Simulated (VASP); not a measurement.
# SrTe (Pm-3m) in VASP: further runs

Aim: see how the results for SrTe move with the level of theory and the settings. Levels: PBE-based global hybrid with 35 % exact exchange, PBE-based screened hybrid with 35 % exact exchange. Tasks: single point.

All numbers are computed with VASP 6.6.1; they aren't measurements. Logs are shortened: lines on timing, memory, paths and dates and some standing lists are left out, and cuts for length are marked.

### 1 The cell of the first run

Symmetry: Pm-3m, No. 221, cubic system. The conventional cell has a = 4.079 Å, b = 4.079 Å, c = 4.079 Å, α = 90.00°, β = 90.00°, γ = 90.00°. Sr (site symmetry m-3m) has 8 Te at 3.53 Å and 6 Sr at 4.08 Å within 4.6 Å. Te (site symmetry m-3m) has 8 Sr at 3.53 Å and 6 Te at 4.08 Å within 4.6 Å.

### 2 Single point, PBE-based global hybrid with 35 % exact exchange

Input file POSCAR:

```
SrTe
1.0
    4.0789690153      0.0000000000      0.0000000000
    0.0000000000      4.0789690153      0.0000000000
    0.0000000000      0.0000000000      4.0789690153
Sr Te
1 1
Direct
    0.0000000000      0.0000000000      0.0000000000
    0.5000000000      0.5000000000      0.5000000000
```

Input file INCAR.step1:

```
  PREC = Accurate
  ENCUT = 400
  EDIFF = 1E-5
  ISMEAR = 0
  SIGMA = 0.01
  LREAL = False
  LASPH = True
  NELM = 120
  ALGO = Normal
  ISIF = 2
  LWAVE = True
  NBANDS = 15
  GGA = PE
  GGA_COMPAT = False
```

Input file INCAR.step2:

```
  PREC = Accurate
  ENCUT = 400
  EDIFF = 1E-6
  ISMEAR = 0
  SIGMA = 0.01
  LREAL = False
  LASPH = True
  NELM = 120
  ALGO = Normal
  ISIF = 2
  LWAVE = False
  LCHARG = True
  GGA = PE
  LHFCALC = True
  AEXX = 0.35
  PRECFOCK = Normal
  LELF = True
  LVHAR = True
  NBANDS = 15
  ISTART = 1
  GGA_COMPAT = False
```

Input file KPOINTS:

```
Automatic mesh
0
Gamma
  4 4 4
```

Potentials or basis: VASP PAW PBE potentials, release 64 (Sr_sv, Te).

Command:

```bash
$ cat potpaw_PBE.64/Sr_sv/POTCAR potpaw_PBE.64/Te/POTCAR > POTCAR
$ cp INCAR.step1 INCAR
$ mpirun -np 1 vasp_std > vasp.out
$ cp INCAR.step2 INCAR
$ mpirun -np 1 vasp_std > vasp.out
```

OUTCAR:

```text
PREC = Accurate
   ENCUT = 400
   EDIFF = 1E-6
   ISMEAR = 0
   LREAL = False
   LASPH = True
   NELM = 120
   ISIF = 2
   GGA = PE
   LHFCALC = True
   AEXX = 0.35
   PRECFOCK = Normal
   ISTART = 1

 ion  position               nearest neighbor table
   1  0.000  0.000  0.000-   2 3.53   2 3.53   2 3.53   2 3.53   2 3.53   2 3.53   2 3.53   2 3.53

   2  0.500  0.500  0.500-   1 3.53   1 3.53   1 3.53   1 3.53   1 3.53   1 3.53   1 3.53   1 3.53

  LATTYP: Found a simple cubic cell.
 ALAT       =     4.0789690153

  Lattice vectors:

 A1 = (   4.0789690153,   0.0000000000,   0.0000000000)
 A2 = (   0.0000000000,   4.0789690153,   0.0000000000)
 A3 = (   0.0000000000,   0.0000000000,   4.0789690153)

Analysis of symmetry for initial positions (statically):
=====================================================================
 Subroutine PRICEL returns:
 Original cell was already a primitive cell.

 Routine SETGRP: Setting up the symmetry group for a
 simple cubic supercell.

 Subroutine GETGRP returns: Found 48 space group operations
 (whereof 48 operations were pure point group operations)
 out of a pool of 48 trial point group operations.

The static configuration has the point symmetry O_h .

Analysis of symmetry for dynamics (positions and initial velocities):
=====================================================================
 Subroutine PRICEL returns:
 Original cell was already a primitive cell.

 Routine SETGRP: Setting up the symmetry group for a
 simple cubic supercell.

 Subroutine GETGRP returns: Found 48 space group operations
 (whereof 48 operations were pure point group operations)
 out of a pool of 48 trial point group operations.

The dynamic configuration has the point symmetry O_h .

 Subroutine INISYM returns: Found 48 space group operations
 (whereof 48 operations are pure point group operations),
 and found     1 'primitive' translations

----------------------------------------------------------------------------------------

                                     Primitive cell

  volume of cell :      67.8658

  direct lattice vectors                    reciprocal lattice vectors
     4.078969015  0.000000000  0.000000000     0.245159989  0.000000000  0.000000000
     0.000000000  4.078969015  0.000000000     0.000000000  0.245159989  0.000000000
     0.000000000  0.000000000  4.078969015     0.000000000  0.000000000  0.245159989

  length of vectors
     4.078969015  4.078969015  4.078969015     0.245159989  0.245159989  0.245159989

[... 84 lines left out ...]
     AMIX     =   0.40;   BMIX     =  1.00
     AMIX_MAG =   1.60;   BMIX_MAG =  1.00
  volume/ion in A,a.u.               =      33.93       228.99
  Fermi-wavevector in a.u.,A,eV,Ry     =   1.011341  1.911158 13.916192  1.022811
  Thomas-Fermi vector in A             =   2.144385
   LORBIT       =      0    0 simple, 1 ext, 2 COOP (PROOUT), +10 PAW based schemes
   GGA     = PE    functional components
   LHFCALC =     T    Hartree Fock is set to
   PRECFOCK=normal    Normal, Fast or Accurate (Low or Medium for compatibility)
   ENCUT4O =  -1.0   cutoff for four orbital integrals eV
   NKREDX  =     1    reduce k-point grid by
   NKREDY  =     1    reduce k-point grid by
   NKREDZ  =     1    reduce k-point grid by
   AEXX    =    0.3500 exact exchange contribution
   HFSCREEN=    0.0000 screening length (either q_TF or 0.3 A-1)
   HFSCREENC=   0.0000 screening length for correlation (either q_TF or 0.3 A-1)
   ENCUTFOCK=  -1.0 apply spherical cutoff to Coloumb kernel
   IVDW    =     0    specifies the selected vdW correction
   LEPSILON=     F    determine dielectric tensor
   LRPA    =     F    only Hartree local field effects (RPA)
 non-spin polarized calculation
 Gauss-broadening in eV      SIGMA  =   0.01
  energy-cutoff  :      400.00
  volume of cell :       67.87
 maximum number of plane-waves:      1245
 NGX is ok and might be reduce to    28
  NGX = 20; NGY = 20; NGZ = 20

 number of electron      15.9999999 magnetization

 Free energy of the ion-electron system (eV)
  ---------------------------------------------------
  ext. energy  EPLUGINS =         0.00000000
  ---------------------------------------------------
  free energy    TOTEN  =       -10.24046269 eV

  energy without entropy =      -10.24046269  energy(sigma->0) =      -10.24046269

 E-fermi :   3.5523     XC(G=0):  -6.3478

 val. band max:        3.5097506010   @ k =   0.5000   0.5000   0.0000
 cond. band min:       5.8470849453   @ k =   0.5000   0.5000   0.0000
 fundamental gap:      2.3373343443
 Fermi energy:         3.5523037419

 k-point     1 :       0.0000    0.0000    0.0000
  band No.  band energies     occupation
      1     -36.3095      2.00000
      2     -16.4284      2.00000
      3     -16.4284      2.00000
      4     -16.4284      2.00000
      5      -9.0593      2.00000
      6       2.6396      2.00000
      7       2.6396      2.00000
      8       2.6396      2.00000
      9       6.3875      0.00000
     10       6.3875      0.00000
     11       7.1418      0.00000
     12      10.6038      0.00000
     13      10.6038      0.00000
     14      10.6038      0.00000
[... 149 lines left out ...]
      2     -16.5507      2.00000
      3     -16.5507      2.00000
      4     -16.5507      2.00000
      5      -7.4205      2.00000
      6      -0.2474      2.00000
      7      -0.2474      2.00000
      8      -0.2474      2.00000
      9       8.7896      0.00000
     10       8.7896      0.00000
     11       8.7896      0.00000
     12      12.4826      0.00000
     13      12.4827      0.00000
     14      12.6548      0.00000
     15      12.6548      0.00000

------------------------ aborting loop because EDIFF is reached ----------------------------------------

  FORCE on cell =-STRESS in cart. coord.  units (eV):
  Direction    XX          YY          ZZ          XY          YZ          ZX
  --------------------------------------------------------------------------------------
  -------------------------------------------------------------------------------------
  Total       -0.2184267     -0.2184267     -0.2184267      0.0000000     -0.0000000      0.0000000
  in kB       -5.1566196     -5.1566196     -5.1566196      0.0000000     -0.0000000      0.0000000
  external PRESSURE =      -5.1566196 kB  Pullay stress =       0.0000000 kB

 VOLUME and BASIS-vectors are now :
 -----------------------------------------------------------------------------
  energy-cutoff  :      400.00
  volume of cell :       67.87
      direct lattice vectors                 reciprocal lattice vectors
     4.078969015  0.000000000  0.000000000     0.245159989  0.000000000  0.000000000
     0.000000000  4.078969015  0.000000000     0.000000000  0.245159989  0.000000000
     0.000000000  0.000000000  4.078969015     0.000000000  0.000000000  0.245159989

 POSITION                                       TOTAL-FORCE (eV/Angst)
 -----------------------------------------------------------------------------------
      0.00000      0.00000      0.00000         0.000000      0.000000      0.000000
      2.03948      2.03948      2.03948         0.000000      0.000000      0.000000
 -----------------------------------------------------------------------------------
    total drift:                                0.000000     -0.000000      0.000000

  FREE ENERGIE OF THE ION-ELECTRON SYSTEM (eV)
  ---------------------------------------------------
  free  energy   TOTEN  =       -10.2404626937 eV

  energy  without entropy=      -10.2404626937  energy(sigma->0) =      -10.24046269
```

Run time: 9.8 min. Hardware: 1 thread of Intel Xeon 8259CL, shared host; peak memory 0.16 GiB.

Results:

* Free energy: -10.2405 eV
* Pressure: -0.5 GPa
* Band gap on the k mesh: 2.34 eV

Caveat: the structure was generated, so it needn't be the stable form of SrTe; the PAW data sets were made with another functional, which shifts forces and pressure a little; spin-orbit coupling is left out, which moves the levels of the heavy elements. A k mesh can miss the band edges.

### 3 Single point, PBE-based screened hybrid with 35 % exact exchange

POSCAR is that of step 2.

Input file INCAR.step1:

```
  PREC = Accurate
  ENCUT = 400
  EDIFF = 1E-5
  ISMEAR = 0
  SIGMA = 0.01
  LREAL = F
  LASPH = T
  NELM = 120
  ALGO = Normal
  ISIF = 2
  LWAVE = T
  LCHARG = F
  GGA = PE
  NBANDS = 15
  GGA_COMPAT = F
```

Input file INCAR.step2:

```
  PREC = Accurate
  ENCUT = 400
  EDIFF = 1E-6
  ISMEAR = 0
  SIGMA = 0.01
  LREAL = F
  LASPH = T
  NELM = 120
  ALGO = Normal
  ISIF = 2
  LWAVE = F
  LCHARG = F
  GGA = PE
  LHFCALC = T
  AEXX = 0.35
  HFSCREEN = 0.1
  PRECFOCK = Normal
  ISTART = 1
  NBANDS = 15
  GGA_COMPAT = F
```

KPOINTS is that of step 2.

Potentials or basis: VASP PAW PBE potentials, release 64 (Sr_sv, Te).

Command:

```bash
$ cat potpaw_PBE.64/Sr_sv/POTCAR potpaw_PBE.64/Te/POTCAR > POTCAR
$ cp INCAR.step1 INCAR
$ mpirun -np 1 vasp_std > vasp.out
$ cp INCAR.step2 INCAR
$ mpirun -np 1 vasp_std > vasp.out
```

OUTCAR:

```text
PREC = Accurate
   ENCUT = 400
   EDIFF = 1E-6
   ISMEAR = 0
   LREAL = F
   LASPH = T
   NELM = 120
   ISIF = 2
   GGA = PE
   LHFCALC = T
   AEXX = 0.35
   HFSCREEN = 0.1
   PRECFOCK = Normal
   ISTART = 1

 ion  position               nearest neighbor table
   1  0.000  0.000  0.000-   2 3.53   2 3.53   2 3.53   2 3.53   2 3.53   2 3.53   2 3.53   2 3.53

   2  0.500  0.500  0.500-   1 3.53   1 3.53   1 3.53   1 3.53   1 3.53   1 3.53   1 3.53   1 3.53

  LATTYP: Found a simple cubic cell.
 ALAT       =     4.0789690153

  Lattice vectors:

 A1 = (   4.0789690153,   0.0000000000,   0.0000000000)
 A2 = (   0.0000000000,   4.0789690153,   0.0000000000)
 A3 = (   0.0000000000,   0.0000000000,   4.0789690153)

Analysis of symmetry for initial positions (statically):
=====================================================================
 Subroutine PRICEL returns:
 Original cell was already a primitive cell.

 Routine SETGRP: Setting up the symmetry group for a
 simple cubic supercell.

 Subroutine GETGRP returns: Found 48 space group operations
 (whereof 48 operations were pure point group operations)
[... 171 lines left out ...]
      5      -8.7893      2.00000
      6       2.9061      2.00000
      7       2.9061      2.00000
      8       2.9061      2.00000
      9       6.1027      0.00000
     10       6.1027      0.00000
     11       6.8632      0.00000
     12      10.3211      0.00000
     13      10.3211      0.00000
     14      10.3211      0.00000
[... 149 lines left out ...]
      2     -16.2822      2.00000
      3     -16.2822      2.00000
      4     -16.2822      2.00000
      5      -7.1510      2.00000
      6       0.0228      2.00000
      7       0.0228      2.00000
      8       0.0228      2.00000
      9       8.5002      0.00000
     10       8.5002      0.00000
     11       8.5002      0.00000
     12      12.1959      0.00000
     13      12.1959      0.00000
     14      12.3680      0.00000
     15      12.3680      0.00000

------------------------ aborting loop because EDIFF is reached ----------------------------------------

  FORCE on cell =-STRESS in cart. coord.  units (eV):
  Direction    XX          YY          ZZ          XY          YZ          ZX
  --------------------------------------------------------------------------------------
  -------------------------------------------------------------------------------------
  Total       -0.2545465     -0.2545465     -0.2545465     -0.0000000     -0.0000000     -0.0000000
  in kB       -6.0093367     -6.0093367     -6.0093367     -0.0000000     -0.0000000     -0.0000000
  external PRESSURE =      -6.0093367 kB  Pullay stress =       0.0000000 kB

 VOLUME and BASIS-vectors are now :
 -----------------------------------------------------------------------------
  energy-cutoff  :      400.00
  volume of cell :       67.87
      direct lattice vectors                 reciprocal lattice vectors
     4.078969015  0.000000000  0.000000000     0.245159989  0.000000000  0.000000000
     0.000000000  4.078969015  0.000000000     0.000000000  0.245159989  0.000000000
     0.000000000  0.000000000  4.078969015     0.000000000  0.000000000  0.245159989

 POSITION                                       TOTAL-FORCE (eV/Angst)
 -----------------------------------------------------------------------------------
      0.00000      0.00000      0.00000         0.000000      0.000000      0.000000
      2.03948      2.03948      2.03948         0.000000      0.000000      0.000000
 -----------------------------------------------------------------------------------
    total drift:                                0.000000      0.000000      0.000000

  FREE ENERGIE OF THE ION-ELECTRON SYSTEM (eV)
  ---------------------------------------------------
  free  energy   TOTEN  =        -9.8544948818 eV

  energy  without entropy=       -9.8544948818  energy(sigma->0) =       -9.85449488
```

OUTCAR.step1:

```text
PREC = Accurate
   ENCUT = 400
   EDIFF = 1E-5
   ISMEAR = 0
   LREAL = F
   LASPH = T
[... 385 lines left out ...]
 -----------------------------------------------------------------------------------
      0.00000      0.00000      0.00000         0.000000      0.000000      0.000000
      2.03948      2.03948      2.03948         0.000000      0.000000      0.000000
 -----------------------------------------------------------------------------------
    total drift:                               -0.000000      0.000000      0.000000

  FREE ENERGIE OF THE ION-ELECTRON SYSTEM (eV)
  ---------------------------------------------------
  free  energy   TOTEN  =        -7.7191070062 eV

  energy  without entropy=       -7.7191070062  energy(sigma->0) =       -7.71910701
```

OSZICAR.step1:

```text
N       E                     dE             d eps       ncg     rms          rms(c)
DAV:   1     0.482123871532E+02    0.48212E+02   -0.59200E+03   300   0.767E+02
DAV:   2    -0.525705045498E+01   -0.53469E+02   -0.51228E+02   419   0.155E+02
DAV:   3    -0.780668617553E+01   -0.25496E+01   -0.25391E+01   456   0.280E+01
DAV:   4    -0.785878202864E+01   -0.52096E-01   -0.52069E-01   415   0.341E+00
DAV:   5    -0.785945793469E+01   -0.67591E-03   -0.67589E-03   396   0.415E-01    0.126E+01
DAV:   6    -0.772940329881E+01    0.13005E+00   -0.11447E-01   370   0.211E+00    0.774E+00
DAV:   7    -0.772019971282E+01    0.92036E-02   -0.16326E-01   391   0.263E+00    0.123E+00
DAV:   8    -0.771893694320E+01    0.12628E-02   -0.34305E-02   322   0.843E-01    0.551E-01
DAV:   9    -0.771884630719E+01    0.90636E-04   -0.10444E-03   384   0.239E-01    0.358E-01
DAV:  10    -0.771910705133E+01   -0.26074E-03   -0.24396E-04   328   0.967E-02    0.653E-02
DAV:  11    -0.771910700619E+01    0.45140E-07   -0.27283E-05   384   0.292E-02
   1 F= -.77191070E+01 E0= -.77191070E+01  d E =-.225765E-73
```

Wall time 10 min (1 thread of Intel Xeon 8259CL, shared host); peak memory 0.26 GiB.

What came out:

| Quantity | Value |
| --- | --- |
| Free energy | -9.8545 eV |
| Pressure | -0.6 GPa |
| Band gap on the k mesh | 1.79 eV |

Caveat: the structure was generated, so it needn't be the stable form of SrTe; the PAW data sets were made with another functional, which shifts forces and pressure a little; spin-orbit coupling is left out, which moves the levels of the heavy elements. A k mesh can miss the band edges.
